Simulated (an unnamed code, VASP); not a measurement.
**Two plane-wave programs on TaAs**

```
Ta As
1.0
    -1.72134    1.72134    5.85583
     1.72134   -1.72134    5.85583
     1.72134    1.72134   -5.85583
Ta As
2 2
Cartesian
  1.7213 0.0000 5.8561
  0.0000 0.0000 8.7840
  1.7213 0.0000 0.9671
  0.0000 0.0000 3.8950
```

Alike in both runs: functional r2SCAN; k mesh 18 × 18 × 18; occupations fermi-dirac, width 0.15 eV; no spin polarisation.

The unnamed code relaxed the structure, and its values are those at the end. VASP's run is a single point on that final structure, the one shown.

|  | VASP | unnamed code |
| --- | --- | --- |
| version | VASP 6.6.1 | unnamed code |
| potentials or method | VASP PAW PBE potentials, release 64 (Ta_pv, As) | scalar-relativistic, plane waves, PAW |
| plane-wave cutoff (eV) | 520 | 500 |
| valence electrons in the cell | 32 | 56 |

|  | VASP | unnamed code | unnamed code less VASP |
| --- | --- | --- | --- |
| gap on the k mesh at the Fermi level (eV) | none | none | - |
| pressure (GPa) | 0.5 | 0.0 | -0.51 |

VASP's potentials were made for PBE, not for r2SCAN. A gap of «none» marks a metal or a gap that the smearing closes. VASP's potentials hold 32 valence electrons a cell and the unnamed code's 56, so a difference there can come from the potentials and not from the codes.

Spin-orbit coupling is off throughout.

Run times:

- unnamed code: 135 s of wall time on 4 threads of an Intel Xeon Platinum 8488C (Sapphire Rapids), started by `dft run input.yaml --threads 4 --pin off --max-ram 10240MiB --backend cpu --events-out ev --progress --plain --runs-dir out`.

Each time is that of a single run on a shared host, so it is rough. The unnamed code's time covers its whole relaxation, of 4 steps. The unnamed code was a development build.
